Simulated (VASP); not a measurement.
Here is a VASP 6.6.1 calculation.

INCAR

```
  PREC = Accurate
  ENCUT = 400
  EDIFF = 1E-6
  ISMEAR = 0
  SIGMA = 0.04
  LREAL = False
  LASPH = True
  NELM = 120
  ALGO = Normal
  ISIF = 2
  LWAVE = False
  LCHARG = False
  LDIPOL = True
  IDIPOL = 3
  DIPOL = 0.5 0.5 0.625
  GGA = PS
  IVDW = 13
  NBANDS = 19
  GGA_COMPAT = False
  NELMDL = -8
```

Contents of KPOINTS:

```
regular mesh
0
Gamma
  12 12 1
```

POSCAR

```
TiS2
1.0
    3.2936231415      0.0000000000      0.0000000000
   -1.6468115707      2.8523613110      0.0000000000
    0.0000000000      0.0000000000     24.4200000000
S Ti
2 1
Direct
    0.0000000000      0.0000000000      0.5660343590
    0.6666666667      0.3333333333      0.6843162735
    0.3333333333      0.6666666667      0.6250637355
```

Potentials or basis: VASP PAW PBE potentials, release 64 (S, Ti_sv).

The run is started by

```bash
$ cat potpaw_PBE.64/S/POTCAR potpaw_PBE.64/Ti_sv/POTCAR > POTCAR
$ mpirun -np 1 vasp_std > vasp.out
```

(1) What does it give for the dispersion energy per atom?

(2) Estimate the largest force.

(3) Predict the band gap on the k mesh.

## Answers

(1) -0.116 eV.

(2) 0.044 eV/Å.

(3) zero (bands 12 and 13 overlap by 0.39 eV).

Caveat: the PAW data sets were made with another functional, which shifts forces and pressure a little.

The PBEsol+D4 single point behind this (3 atoms in its input) needed 91 s (wall time) on one MPI rank of Intel Xeon 8481C. The host was shared with other jobs.
